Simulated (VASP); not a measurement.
WS2, 3 atoms in the cell. The cell holds a slab with vacuum, 3 atoms: a = 3.046 Å, b = 3.046 Å, c = 16.513 Å, α = 90.00°, β = 90.00°, γ = 120.00°.  This cell differs from its parent crystal: atoms displaced along a vibrational mode, the cell strained.

* Program: VASP 6.6.1
* Task: single point
* Functional: PBEsol
* Dispersion: D3(BJ)
* Potentials or basis: VASP PAW PBE potentials, release 64 (W_sv, S)
* Cutoff: 520 eV
* k mesh: 12 × 12 × 2
* Occupations: gaussian, width 0.05 eV
* Spin: no spin polarisation
* Dipole correction: no
* Further INCAR settings: ALGO = Normal; EDIFF = 1e-06; NBANDS = 20

Potentials or basis: VASP PAW PBE potentials, release 64 (W_sv, S).

Run with:

```console
$ cat potpaw_PBE.64/W_sv/POTCAR potpaw_PBE.64/S/POTCAR > POTCAR
$ mpirun -np 1 vasp_std > vasp.out
```

Hardware: 1 thread of AMD EPYC 9R45 96-Core Processor (Zen 5), on a shared host.

How long does it take, and how much memory?

Run time: 2.6 min on 1 thread of AMD EPYC 9R45 96-Core Processor (Zen 5), with other jobs on the host, peak memory 0.36 GiB. Counts: scf iterations 21, k points 86.
